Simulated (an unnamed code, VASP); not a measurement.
**One calculation of VN2, two programs**

```
V N
1.0
    -2.16412    2.14258    2.48424
     2.16412   -2.14258    2.48424
     2.16412    2.14258   -2.48424
V N
2 4
Direct
  0.25000 0.25000 0.00000
  0.75000 0.75000 0.00000
  0.11357 0.61357 0.72715
  0.61357 0.88643 0.50000
  0.88643 0.38643 0.27285
  0.38643 0.11357 0.50000
```

Change from the starting cell: strain +0.0050 x Voigt [1, -1, 0, 0, 0, 0], atoms carried along.

Alike in both runs: task single point; functional PBE; k mesh 16 × 16 × 16; occupations gaussian, width 0.15 eV; no spin polarisation.

|  | VASP | unnamed code |
| --- | --- | --- |
| version | VASP 6.6.1 | unnamed code |
| potentials or method | VASP PAW PBE potentials, release 64 (V_sv, N) | scalar-relativistic, plane waves, PAW |
| plane-wave cutoff (eV) | 520 | 420 |
| valence electrons in the cell | 46 | 46 |

|  | VASP | unnamed code | unnamed code less VASP |
| --- | --- | --- | --- |
| gap on the k mesh at the Fermi level (eV) | none | none | - |
| pressure (GPa) | 0.7 | 0.1 | -0.65 |
| traceless stress, the component that is largest in VASP (GPa) | -2.32 | -2.38 | -0.055 |
| rms of the force components (eV/Å) | 0.036 | 0.029 | -0.0068 |

Atom by atom the forces differ by 0.022 eV/Å (rms over components). A gap of «none» marks a metal or a gap that the smearing closes. With one functional, cell and mesh, what is left measures potentials, basis and numerics.

How long it took:

|  | VASP | unnamed code |
| --- | --- | --- |
| wall time | not given | 57 s |
| run on | 1 core | 1 thread |
| processor | Intel Xeon Platinum 8259CL (Skylake/Cascade Lake) | Intel Xeon Platinum 8488C (Sapphire Rapids) |
| launch command | `mpirun -np 1 vasp_std > vasp.out` | `dft run input.yaml --threads 1 --pin off --max-ram 2560MiB --backend cpu --events-out ev --progress --plain --runs-dir out` |

Each run was timed once on a shared host, so it is rough. A run may also have computed things that aren't shown. The unnamed code was a development build. These times show the scale of the cost.
